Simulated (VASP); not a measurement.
A run of VASP 6.6.1 is set up as follows.

File INCAR:

```
SYSTEM = ScAl3N4
ALGO = Normal ; EDIFF = 1E-6
ENCUT = 520 ; GGA = PE
ISIF = 2 ; ISMEAR = 0
LASPH = .TRUE. ; LCHARG = .FALSE.
LREAL = Auto ; LWAVE = .FALSE.
NBANDS = 102 ; NELM = 100
PREC = Accurate ; SIGMA = 0.01
```

File KPOINTS:

```
k-points
0
G
  4 4 3
  0 0 0
```

Contents of POSCAR:

```
ScAl3N4
1.0
    6.4856201461     -0.0088032824     -0.0045561160
   -3.2504339393      5.6123101646      0.0045561160
   -0.0070686285      0.0040810745     10.1583297416
Al Sc N
12 4 16
Direct
    0.3371823979      0.1628176021      0.7508036450
    0.1669546886      0.8308198483     -0.0031931558
    0.3281618526      0.6668860940      0.2456873784
    0.1644966953      0.8310984028      0.5021917604
    0.3373812621      0.6744225765      0.7548522848
    0.6691801517      0.3330453114     -0.0031931558
    0.8331139060      0.1718381474      0.2456873784
    0.6689015972      0.3355033047      0.5021917604
    0.8255774235      0.1626187379      0.7548522848
    0.6660727703      0.8339272297      0.0005255137
    0.8381444435      0.6618555565      0.2458323240
    0.8333016073      0.6666983927      0.7522759929
    0.1661335575      0.3338664425     -0.0110227665
    0.3373584061      0.1626415939      0.2473048655
    0.1624364416      0.3375635584      0.5018547283
    0.6658594658      0.8341405342      0.4922897257
    0.1602073099      0.3397926901      0.1976834469
    0.3406359341      0.1593640659      0.4535568370
    0.1660271286      0.3339728714      0.7138448543
    0.3449886905      0.1550113095      0.9404478921
    0.1568898302      0.8140719819      0.1833514388
    0.3212648555      0.6784815406      0.4330231533
    0.1645409164      0.8301314522      0.6930922541
    0.3456688944      0.6894735759      0.9406611494
    0.6859280181      0.3431101698      0.1833514388
    0.8215184594      0.1787351445      0.4330231533
    0.6698685478      0.3354590836      0.6930922541
    0.8105264241      0.1543311056      0.9406611494
    0.6680592865      0.8319407135      0.1940217309
    0.8435982812      0.6564017188      0.4363586610
    0.6672271952      0.8327728048      0.6995828444
    0.8327935611      0.6672064389      0.9413071778
```

Potentials or basis: VASP PAW PBE potentials, release 64 (Al, Sc_sv, N).

Run with:

```console
$ cat potpaw_PBE.64/Al/POTCAR potpaw_PBE.64/Sc_sv/POTCAR potpaw_PBE.64/N/POTCAR > POTCAR
$ mpirun -np 1 vasp_std > vasp.out
```

(1) What does it give for the pressure?

(2) Predict the band gap on the k mesh.

(3) What does it give for the largest force?

Answers

(1) 0.1 GPa.

(2) 3.60 eV (least direct gap 3.61 eV).

(3) 0.087 eV/Å.

Timing: the PBE single point behind this (32 atoms in its input) took 23 min of wall time on one MPI rank of Intel Xeon Platinum 8259CL (Skylake/Cascade Lake). The host was shared with other jobs, which can slow a run.
